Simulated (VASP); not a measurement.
# Si4N5 (a cell with a defect) in VASP: single point with LDA

Aim: the single point of Si4N5 (a cell with a defect) with LDA.

Program: VASP 6.6.1. These are calculated values, not measurements. Logs are shortened: lines on timing, memory, paths and dates and some standing lists are left out, and cuts for length are marked.

## 1. The cell of the first run

The cell holds a defect, 27 atoms: a = 7.664 Å, b = 7.664 Å, c = 5.853 Å, α = 90.00°, β = 90.00°, γ = 120.00°.

## 2. Single point, LDA

INCAR

```
SYSTEM = Si4N5
ALGO = Normal ; EDIFF = 1E-6
ENCUT = 520 ; GGA_COMPAT = .FALSE.
ISIF = 2 ; ISMEAR = -1
LASPH = .TRUE. ; LCHARG = .TRUE.
LELF = .TRUE. ; LREAL = .FALSE.
LVHAR = .TRUE. ; LWAVE = .FALSE.
NBANDS = 80 ; NELECT = 120.0
NELM = 120 ; PREC = Accurate
SIGMA = 0.01
```

KPOINTS

```
Automatic mesh
0
Gamma
  1 1 1
  0.25 0.25 0.25
```

POSCAR

```
Si4N5
1.0
    7.6639217100      0.0000000000      0.0000000000
   -3.8319608600      6.6371509000      0.0000000000
    0.0000000000      0.0000000000      5.8525451500
Si N
12 15
Direct
    0.1958946000      0.8739157500      0.3756529600
    0.4123381500      0.2358585900      0.1192866200
    0.8269962500      0.5830272200      0.1189329800
    0.1221575800      0.3148822800      0.3743274100
    0.6828057800      0.8006623500      0.3740900300
    0.7601059800      0.1687725000      0.1181214800
    0.2315992400      0.8197313600      0.8739623300
    0.4123224900      0.2369521600      0.6331212000
    0.8278857500      0.5832967200      0.6327333800
    0.1772957000      0.4050948600      0.8731015100
    0.5920899100      0.7652344000      0.8731215100
    0.7592534000      0.1681860200      0.6323591700
    0.3272674600      0.2910358300      0.3755617600
    0.6662552700      0.3290032600      0.1308252800
    0.9666263600      0.6676088200      0.3755158600
    0.2990188200      0.9707596400      0.1214603200
    0.6751281000      0.6966270000      0.1201110700
    0.0259094700      0.3213208300      0.1190823200
    0.7069101600      0.0298272500      0.3746909500
    0.3341011100      0.6638211800      0.8662543300
    0.6661882400      0.3292189300      0.6262914100
    0.9729321300      0.6587873800      0.8763759300
    0.2975548600      0.9731370900      0.6296676800
    0.6788215300      0.6986699400      0.6282160600
    0.3370155400      0.3068279900      0.8764321400
    0.0240503900      0.3192792500      0.6288819600
    0.6900229100      0.0226620400      0.8751398800
```

Potentials or basis: VASP PAW LDA potentials, release 64 (Si, N).

Run with:

```console
> cat potpaw_LDA.64/Si/POTCAR potpaw_LDA.64/N/POTCAR > POTCAR
> mpirun -np 1 vasp_std > vasp.out
```

OUTCAR:

```text
SYSTEM = Si4N5
   EDIFF = 1E-6
   ENCUT = 520
   ISIF = 2
   ISMEAR = -1
   LASPH = .TRUE.
   LREAL = .FALSE.
   NELECT = 120.0
   NELM = 120
   PREC = Accurate

 ion  position               nearest neighbor table
   1  0.196  0.874  0.376-  16 1.67  23 1.67  15 1.68   2 2.85   8 2.85   7 2.98   9 2.98   3 2.99
                             7 3.00
   2  0.412  0.236  0.119-  14 1.71  25 1.72  16 1.77  13 1.77   8 2.85   1 2.85   3 2.95   6 2.96
                             4 2.98   8 3.01  10 3.06   7 3.12
   3  0.827  0.583  0.119-  14 1.71  22 1.72  17 1.77  15 1.77   5 2.84   9 2.85   6 2.95   2 2.95
                             1 2.99   9 3.01   7 3.06  11 3.13
   4  0.122  0.315  0.374-  13 1.67  26 1.68  18 1.68   6 2.85  12 2.86  10 2.98   2 2.98   8 2.99
                            10 2.99
   5  0.683  0.801  0.374-  19 1.67  24 1.67  17 1.67   3 2.84   9 2.86   6 2.98  11 2.98  12 2.99
                            11 2.99
   6  0.760  0.169  0.118-  14 1.71  27 1.72  19 1.77  18 1.77  12 2.84   4 2.85   3 2.95   2 2.96
                             5 2.98  12 3.01  11 3.05  10 3.13
   7  0.232  0.820  0.874-  20 1.73  22 1.73  23 1.76  16 1.76   1 2.98  10 2.99  11 2.99   1 3.00
                             9 3.04   3 3.06   8 3.11   2 3.12
   8  0.412  0.237  0.633-  21 1.71  25 1.72  23 1.76  13 1.77   2 2.85   1 2.85   9 2.96  12 2.96
                             4 2.99   2 3.01  10 3.03   7 3.11
   9  0.828  0.583  0.633-  21 1.71  22 1.72  24 1.76  15 1.77   3 2.85   5 2.86  12 2.95   8 2.96
[... 8 lines left out ...]
  14  0.666  0.329  0.131-   2 1.71   6 1.71   3 1.71
  15  0.967  0.668  0.376-   1 1.68   3 1.77   9 1.77
  16  0.299  0.971  0.121-   1 1.67   7 1.76   2 1.77
  17  0.675  0.697  0.120-   5 1.67  11 1.76   3 1.77
  18  0.026  0.321  0.119-   4 1.68  10 1.76   6 1.77
  19  0.707  0.030  0.375-   5 1.67   6 1.77  12 1.77
  20  0.334  0.664  0.866-  11 1.73   7 1.73  10 1.73
  21  0.666  0.329  0.626-   8 1.71  12 1.71   9 1.71
  22  0.973  0.659  0.876-   3 1.72   9 1.72   7 1.73
  23  0.298  0.973  0.630-   1 1.67   8 1.76   7 1.76
  24  0.679  0.699  0.628-   5 1.67  11 1.76   9 1.76
  25  0.337  0.307  0.876-   8 1.72   2 1.72  10 1.73
  26  0.024  0.319  0.629-   4 1.68  10 1.76  12 1.76
  27  0.690  0.023  0.875-  12 1.72   6 1.72  11 1.72

  LATTYP: Found a hexagonal cell.
 ALAT       =     7.6639217100
 C/A-ratio  =     0.7636488695

  Lattice vectors:

 A1 = (   7.6639217100,   0.0000000000,   0.0000000000)
 A2 = (  -3.8319608600,   6.6371509000,   0.0000000000)
 A3 = (   0.0000000000,   0.0000000000,   5.8525451500)

Analysis of symmetry for initial positions (statically):
=====================================================================
 Subroutine PRICEL returns:
 Original cell was already a primitive cell.

 Routine SETGRP: Setting up the symmetry group for a
 hexagonal supercell.

 Subroutine GETGRP returns: Found  1 space group operations
 (whereof  1 operations were pure point group operations)
 out of a pool of 24 trial point group operations.

The static configuration has the point symmetry C_1 .

Analysis of symmetry for dynamics (positions and initial velocities):
=====================================================================
 Subroutine PRICEL returns:
 Original cell was already a primitive cell.

 Routine SETGRP: Setting up the symmetry group for a
 hexagonal supercell.

 Subroutine GETGRP returns: Found  1 space group operations
 (whereof  1 operations were pure point group operations)
 out of a pool of 24 trial point group operations.

The dynamic configuration has the point symmetry C_1 .

 Subroutine INISYM returns: Found  1 space group operations
 (whereof  1 operations are pure point group operations),
 and found     1 'primitive' translations

----------------------------------------------------------------------------------------

                                     Primitive cell

  volume of cell :     297.6991

  direct lattice vectors                    reciprocal lattice vectors
     7.663921710  0.000000000  0.000000000     0.130481500  0.075333529  0.000000000
    -3.831960860  6.637150900  0.000000000     0.000000000  0.150667058  0.000000000
     0.000000000  0.000000000  5.852545150     0.000000000  0.000000000  0.170865833

  length of vectors
     7.663921710  7.663921718  5.852545150     0.150667058  0.150667058  0.170865833

  position of ions in fractional coordinates (direct lattice)
     0.195894600  0.873915750  0.375652960
     0.412338150  0.235858590  0.119286620
     0.826996250  0.583027220  0.118932980
     0.122157580  0.314882280  0.374327410
     0.682805780  0.800662350  0.374090030
     0.760105980  0.168772500  0.118121480
[... 19 lines left out ...]
     0.024050390  0.319279250  0.628881960
     0.690022910  0.022662040  0.875139880

  ion indices of the primitive-cell ions
   primitive index   ion index
                 1           1
                 2           2
                 3           3
                 4           4
                 5           5
                 6           6
[... 19 lines left out ...]
                26          26
                27          27

----------------------------------------------------------------------------------------

 KPOINTS: Automatic mesh

Automatic generation of k-mesh.
 Grid dimensions read from file:
 generate k-points for:    1    1    1

 Generating k-lattice:

  Cartesian coordinates                     Fractional coordinates (reciprocal lattice)
     0.130481500  0.075333529  0.000000000     1.000000000 -0.000000000  0.000000000
     0.000000000  0.150667058  0.000000000     0.000000000  1.000000000  0.000000000
     0.000000000  0.000000000  0.170865833     0.000000000  0.000000000  1.000000000

  Length of vectors
     0.150667058  0.150667058  0.170865833

  Shift w.r.t. Gamma in fractional coordinates (k-lattice)
     0.250000000  0.250000000  0.250000000

 Subroutine IBZKPT returns following result:
 ===========================================

 Found      6 irreducible k-points:

 Following reciprocal coordinates:
            Coordinates               Weight
  0.250000  0.250000  0.250000      2.000000
 -0.250000  0.500000  0.250000      2.000000
  0.500000  0.250000  0.250000      2.000000
 -0.250000 -0.250000  0.250000      2.000000
  0.250000  0.500000  0.250000      2.000000
  0.500000 -0.250000  0.250000      2.000000
   k-points           NKPTS =      6   k-points in BZ     NKDIM =      6   number of bands    NBANDS=     80
   number of dos      NEDOS =    301   number of ions     NIONS =     27
   total plane-waves  NPLWV = 172800
   dimension x,y,z NGX =    60 NGY =   60 NGZ =   48
   dimension x,y,z NGXF=   120 NGYF=  120 NGZF=   96
   ions per type =              12  15
   NGX,Y,Z   is equivalent  to a cutoff of  13.02, 13.02, 13.63 a.u.
   NGXF,Y,Z  is equivalent  to a cutoff of  26.03, 26.03, 27.27 a.u.
 SYSTEM =  Si4N5
   PREC   = accura    normal or accurate (medium, high low for compatibility)
   ISTART =      0    job   : 0-new  1-cont  2-samecut
   ICHARG =      2    charge: 1-file 2-atom 10-const
   ISPIN  =      1    spin polarized calculation?
   LNONCOLLINEAR =      F non collinear calculations
   LSORBIT =      F    spin-orbit coupling
   LASPH  =      T    aspherical Exc in radial PAW
   ENCUT  =  520.0 eV  38.22 Ry    6.18 a.u.  14.25 14.25 10.88*2*pi/ulx,y,z
   NELM   =    120;   NELMIN=  2; NELMDL= -5     # of ELM steps
   EDIFF  = 0.1E-05   stopping-criterion for ELM
   LREAL  =      F    real-space projection
   EDIFFG = 0.1E-04   stopping-criterion for IOM
   NSW    =      0    number of steps for IOM
   IBRION =     -1    ionic relax: 0-MD 1-quasi-New 2-CG
   NFREE  =      0    steps in history (QN), initial steepest desc. (CG)
   ISIF   =      2    stress and relaxation
   ISYM   =      2    0-nonsym 1-usesym 2-fastsym
   POTIM  = 0.5000    time-step for ionic-motion
   TEBEG  =    0.0;   TEEND  =   0.0 temperature during run
   PSTRESS=    0.0 pullay stress
   NELECT =     120.0000    total number of electrons
   NUPDOWN=      -1.0000    fix difference up-down
   EMIN   =  10.00;   EMAX   =-10.00  energy-range for DOS
   EFERMI =   0.00;   METHOD = LEGACY
   ISMEAR =    -1;   SIGMA  =   0.01  broadening in eV -4-tet -1-fermi 0-gaus
   EFERMI_NEDOS =   21; number of points for ismear=-14 and -15
   IALGO  =     38    algorithm
   IMIX   =      4    mixing-type and parameters
     AMIX     =   0.40;   BMIX     =  1.00
     AMIX_MAG =   1.60;   BMIX_MAG =  1.00
  volume/ion in A,a.u.               =      11.03        74.41
  Fermi-wavevector in a.u.,A,eV,Ry     =   1.209324  2.285291 19.898044  1.462465
  Thomas-Fermi vector in A             =   2.344905
   LORBIT       =      0    0 simple, 1 ext, 2 COOP (PROOUT), +10 PAW based schemes
   GGA     = CA    functional components
   LHFCALC =     F    Hartree Fock is set to
   AEXX    =    0.0000 exact exchange contribution
   IVDW    =     0    specifies the selected vdW correction
   LEPSILON=     F    determine dielectric tensor
   LRPA    =     F    only Hartree local field effects (RPA)
 non-spin polarized calculation
  energy-cutoff  :      520.00
  volume of cell :      297.70
 maximum number of plane-waves:      8005
 NGX is ok and might be reduce to    60

 number of electron     120.0000002 magnetization

 Free energy of the ion-electron system (eV)
  ---------------------------------------------------
  ext. energy  EPLUGINS =         0.00000000
  ---------------------------------------------------
  free energy    TOTEN  =      -260.54179505 eV

  energy without entropy =     -260.54179505  energy(sigma->0) =     -260.54179505

 E-fermi :   5.7807     XC(G=0): -10.7507

 val. band max:        5.5161732351   @ k =   0.2500   0.2500   0.2500
 cond. band min:       8.6321878670   @ k =   0.5000  -0.2500   0.2500
 fundamental gap:      3.1160146320
 Fermi energy:         5.7807380925

 k-point     1 :       0.2500    0.2500    0.2500
  band No.  band energies     occupation
      1     -11.3046      2.00000
      2     -10.9423      2.00000
      3     -10.7505      2.00000
      4     -10.0283      2.00000
      5      -9.7933      2.00000
      6      -9.6332      2.00000
[... 439 lines left out ...]
     71      11.9956      0.00000
     72      12.1023      0.00000
 [bands above 72 left out]

------------------------ aborting loop because EDIFF is reached ----------------------------------------

  FORCE on cell =-STRESS in cart. coord.  units (eV):
  Direction    XX          YY          ZZ          XY          YZ          ZX
  --------------------------------------------------------------------------------------
  -------------------------------------------------------------------------------------
  Total      -33.4499556    -32.9388167    -43.1872185     -0.1852387     -0.1013948     -0.2216033
  in kB     -180.0232525   -177.2723704   -232.4279179     -0.9969303     -0.5456935     -1.1926398
  external PRESSURE =    -196.5745136 kB  Pullay stress =       0.0000000 kB

 VOLUME and BASIS-vectors are now :
 -----------------------------------------------------------------------------
  energy-cutoff  :      520.00
  volume of cell :      297.70
      direct lattice vectors                 reciprocal lattice vectors
     7.663921710  0.000000000  0.000000000     0.130481500  0.075333529  0.000000000
    -3.831960860  6.637150900  0.000000000     0.000000000  0.150667058  0.000000000
     0.000000000  0.000000000  5.852545150     0.000000000  0.000000000  0.170865833

 POSITION                                       TOTAL-FORCE (eV/Angst)
 -----------------------------------------------------------------------------------
     -1.84749      5.80031      2.19853        -0.068062     -0.098226     -0.032858
      2.25633      1.56543      0.69813         0.020228      0.061043     -0.007158
      4.10390      3.86964      0.69606        -0.035264     -0.051998     -0.007764
     -0.27041      2.08992      2.19077        -0.079614      0.015952     -0.022705
      2.16486      5.31412      2.18938        -0.015467     -0.036983      0.003772
      5.17866      1.12017      0.69131         0.022245      0.120414     -0.030642
[... 19 lines left out ...]
     -1.03915      2.11910      3.68056         0.015616     -0.101286     -0.080932
      5.20144      0.15041      5.12180        -0.026848      0.124072      0.034320
 -----------------------------------------------------------------------------------
    total drift:                               -0.000015     -0.000208     -0.000404

  FREE ENERGIE OF THE ION-ELECTRON SYSTEM (eV)
  ---------------------------------------------------
  free  energy   TOTEN  =      -260.5417950457 eV

  energy  without entropy=     -260.5417950457  energy(sigma->0) =     -260.54179505
```

Wall time 4.7 min (1 thread of Intel Xeon (Emerald Rapids), shared host); peak memory 0.36 GiB.

What came out:

- Free energy: -260.5418 eV
- Largest force: 0.253 eV/Å

Forces on the atoms (eV/Å):
```
Si  -0.068 -0.098 -0.033
Si   0.020  0.061 -0.007
Si  -0.035 -0.052 -0.008
Si  -0.080  0.016 -0.023
Si  -0.015 -0.037  0.004
Si   0.022  0.120 -0.031
Si  -0.055 -0.090  0.081
Si   0.019  0.102 -0.045
Si  -0.013 -0.066  0.010
Si   0.005  0.077  0.040
Si   0.050 -0.104  0.020
Si   0.016  0.112 -0.050
N    0.081 -0.157  0.019
N    0.019  0.003 -0.114
N   -0.050  0.183  0.003
N   -0.080  0.059 -0.061
N    0.134  0.053 -0.019
N   -0.102 -0.174  0.153
N    0.080  0.077  0.028
N   -0.057 -0.074  0.168
N    0.017  0.008 -0.054
N    0.077  0.054 -0.073
N   -0.037 -0.110  0.001
N    0.007  0.033  0.076
N    0.055 -0.021 -0.039
N    0.016 -0.101 -0.081
N   -0.027  0.124  0.034
```

Levels at points of the mesh, in eV from the Fermi level:
```
           k point  band 56  band 57  band 58  band 59  band 60  band 61  band 62  band 63  band 64  band 65
(0.25, 0.25, 0.25)    -0.90    -0.89    -0.76    -0.57    -0.26     2.86     3.54     4.35     4.66     5.05
```

Caveat: the cell carries a net charge on a neutralising background, which shifts energy and pressure; the cell is charged against a uniform background, so pressure and absolute levels hang on convention.
